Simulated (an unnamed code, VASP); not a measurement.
## CuO in VASP and in the unnamed code

INCAR

```
SYSTEM = CuO
  PREC = Accurate
  ENCUT = 820
  EDIFF = 1E-6
  ISMEAR = -1
  SIGMA = 0.05
  LREAL = .False.
  LASPH = .True.
  NELM = 120
  ALGO = Normal
  ISIF = 2
  LWAVE = .False.
  LCHARG = .False.
  GGA = PE
  NBANDS = 33
  GGA_COMPAT = .False.
```

Contents of KPOINTS:

```
regular mesh
0
Gamma
  8 8 5
  0 0 0
```

POSCAR

```
CuO
1.0
    1.9511486400     -2.1104790000      0.0000000000
    1.9511486400      2.1104790000      0.0000000000
    0.0000000000      0.0000000000      5.1559280000
Cu O
2 2
Direct
    0.5000000000      0.0000000000      0.0000000000
    0.0000000000      0.5000000000      0.5000000000
    0.5000000000      0.5000000000      0.2500000000
    0.5000000000      0.5000000000      0.7500000000
```

Contents of input.yaml:

```yaml
crystal:
  lattice:
    - [1.95114864, -2.110479, 0.0]
    - [1.95114864, 2.110479, 0.0]
    - [0.0, 0.0, 5.155928]
  atoms:
    - { symbol: Cu, position: [0.5, 0.0, 0.0] }
    - { symbol: Cu, position: [0.0, 0.5, 0.5] }
    - { symbol: O, position: [0.5, 0.5, 0.25] }
    - { symbol: O, position: [0.5, 0.5, 0.75] }
hamiltonian:
  xc: pbe
  pseudopotentials: { kind: paw }
kpoints:
  mp_grid: { grid: [8, 8, 5] }
  band_path:
    path:
      - [[0.0, 0.0, 0.0], [0.463677429, 0.463677429, 0.0], [0.0, 0.5, 0.0], [0.0, 0.5, 0.5], [0.463677429, 0.463677429, 0.5], [0.0, 0.0, 0.5], [0.0, 0.0, 0.0], [-0.5, 0.5, 0.0], [-0.463677429, 0.536322571, 0.0], [-0.463677429, 0.536322571, 0.5], [-0.5, 0.5, 0.5], [-0.5, 0.5, 0.0]]
      - [[0.0, 0.0, 0.5], [-0.5, 0.5, 0.5]]
    npoints: 14
scf:
  occupations: { method: fermi_dirac, width: 0.05 }
  n_extra_bands: 10
output:
  forces: true
  stress: true
  eigenvalues: true
  fatbands: false
```

Alike in both runs: functional PBE; k mesh 8 × 8 × 5; occupations fermi-dirac, width 0.05 eV; no spin polarisation.

```csv
,VASP,unnamed code
version,VASP 6.6.1,unnamed code
potentials or method,"VASP PAW PBE potentials, release 64 (Cu_sv_GW, O)",unnamed-code PAW
plane-wave cutoff (eV),820,420
valence electrons in the cell,50,50
task,single point,band structure
```

```csv
,VASP,unnamed code,unnamed code less VASP
gap on the k mesh at the Fermi level (eV),none,none,-
pressure (GPa),6.6,7.5,+0.88
"traceless stress, the component that is largest in VASP (GPa)",-0.52,-0.59,-0.062
```

A gap of «none» marks a metal or a gap that the smearing closes.

Cost of the runs:

- unnamed code: 5.3 s of wall time on 2 threads of an Arm Neoverse V1, started by `dft run input.yaml --threads 2 --pin off --max-ram 5632MiB --backend cpu --events-out ev --progress --plain --runs-dir out`.

Each run was timed once on a host shared with other jobs, which can slow it. A run may also have computed things that aren't shown. The unnamed code was a development build.
